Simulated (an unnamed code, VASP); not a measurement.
ZnCu: VASP beside the unnamed code

```
CELL_PARAMETERS angstrom
2.87138 0.00000 0.00000
0.00000 2.87138 0.00000
0.00000 0.00000 2.94500
ATOMIC_POSITIONS crystal
Zn 0.50000 0.50000 0.50000
Cu 0.00000 0.00000 0.00000
```

Change from the starting cell: strain -0.025 along x and y, +0.000 along z, atoms carried along.

Alike in both runs: task single point; functional PBE; k mesh 16 × 16 × 16; occupations gaussian, width 0.15 eV; no spin polarisation.

|  | VASP | unnamed code |
| --- | --- | --- |
| version | VASP 6.6.1 | unnamed code |
| potentials or method | VASP PAW PBE potentials, release 64 (Zn, Cu) | scalar-relativistic, plane waves, PAW |
| plane-wave cutoff (eV) | 520 | 420 |
| valence electrons in the cell | 23 | 31 |

|  | VASP | unnamed code | unnamed code less VASP |
| --- | --- | --- | --- |
| gap on the k mesh at the Fermi level (eV) | none | none | - |
| pressure (GPa) | 10.2 | 9.5 | -0.61 |

A gap of «none» marks a metal or a gap that the smearing closes. VASP's potentials hold 23 valence electrons a cell and the unnamed code's 31, so a difference there can come from the potentials and not from the codes.

How long it took:

|  | VASP | unnamed code |
| --- | --- | --- |
| wall time | not given | 11 s |
| run on | 1 core | 1 thread |
| processor | AMD EPYC 7571 | Arm Neoverse V1 |
| launch command | `mpirun -np 1 vasp_std > vasp.out` | `dft run input.yaml --threads 1 --pin off --max-ram 2560MiB --backend cpu --events-out ev --progress --plain --runs-dir out` |

Each run was timed once on a shared host, so it is rough. A run may also have computed things that aren't shown. The unnamed code was a development build. These times show the scale of the cost.
